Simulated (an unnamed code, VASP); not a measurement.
# TiAl3: VASP beside the unnamed code

File POSCAR:

```
TiAl3
1.0
    3.9556712500      0.0000000000      0.0000000000
    0.0000000000      3.9556712500      0.0000000000
    0.0000000000      0.0000000000      3.9556712500
Ti Al
1 3
Direct
    0.0000000000      0.0000000000      0.0000000000
    0.5000000000      0.5000000000      0.0000000000
    0.5000000000      0.0000000000      0.5000000000
    0.0000000000      0.5000000000      0.5000000000
```

File INCAR.step1:

```
SYSTEM = TiAl3
PREC = Accurate ; ENCUT = 600
ISMEAR = 0 ; SIGMA = 0.1
LREAL = .False. ; LASPH = .True.
NELM = 60 ; GGA = PE
ALGO = Normal ; EDIFF = 1E-4
LWAVE = .True. ; LCHARG = .False.
```

File INCAR.step2:

```
SYSTEM = TiAl3
PREC = Accurate ; ENCUT = 600
EDIFF = 1E-7 ; ISMEAR = 0
SIGMA = 0.1 ; LREAL = .False.
LASPH = .True. ; NELM = 60
ALGO = Normal ; ISIF = 3
LWAVE = .False. ; LCHARG = .False.
METAGGA = R2SCAN ; LMIXTAU = .True.
IBRION = 2 ; NSW = 100
EDIFFG = -0.005 ; ISTART = 1
```

File KPOINTS:

```
regular mesh
0
Gamma
  10 10 10
  0 0 0
```

Input for the unnamed code:

```yaml
crystal:
  lattice:
    - [3.95567125, 0.0, 0.0]
    - [0.0, 3.95567125, 0.0]
    - [0.0, 0.0, 3.95567125]
  atoms:
    - { symbol: Ti, position: [0.0, 0.0, 0.0] }
    - { symbol: Al, position: [0.5, 0.5, 0.0] }
    - { symbol: Al, position: [0.5, 0.0, 0.5] }
    - { symbol: Al, position: [0.0, 0.5, 0.5] }
basis:
  ecutwfc: 500
kpoints:
  mp_grid: { grid: [10, 10, 10] }
hamiltonian:
  xc: r2scan
scf:
  occupations: { method: gaussian, width: 0.1 }
output:
  forces: true
  stress: true
  eigenvalues: true
relax:
  adjacent_minimum: "off"
  f_tol: 0.005
  max_steps: 80
  cell: { stress_tol: 0.05 }
```

Alike in both runs: task relaxation of cell and atoms; functional r2SCAN; k mesh 10 × 10 × 10; occupations gaussian, width 0.1 eV; no spin polarisation.

|  | VASP | unnamed code |
| --- | --- | --- |
| version | VASP 6.6.1 | unnamed code |
| potentials or method | VASP PAW PBE potentials, release 64 (Ti_sv, Al) | scalar-relativistic, plane waves, PAW |
| plane-wave cutoff (eV) | 600 | 500 |
| valence electrons in the cell | 21 | 21 |

```tsv
	VASP	unnamed code	unnamed code less VASP
gap on the k mesh at the Fermi level, each at its own relaxed structure (eV)	none	none	-
relaxed volume (Å³/atom)	15.46	15.47	+0.016
relaxed length of the cell vector where the two differ most in proportion (Å)	3.954	3.956	+0.0013
```

VASP's potentials were made for PBE, not for r2SCAN. A gap of «none» marks a metal or a gap that the smearing closes.

Cost of the runs:

- unnamed code: 7 s of wall time on 1 thread of an Intel Xeon 6975P-C (Granite Rapids), started by `dft run input.yaml --threads 1 --pin off --max-ram 2560MiB --backend cpu --events-out ev --progress --plain --runs-dir out`.

Each time is that of a single run on a shared host, so it is rough. The unnamed code's time covers its whole relaxation, of 2 steps. The unnamed code was a development build. These times show the scale of the cost.
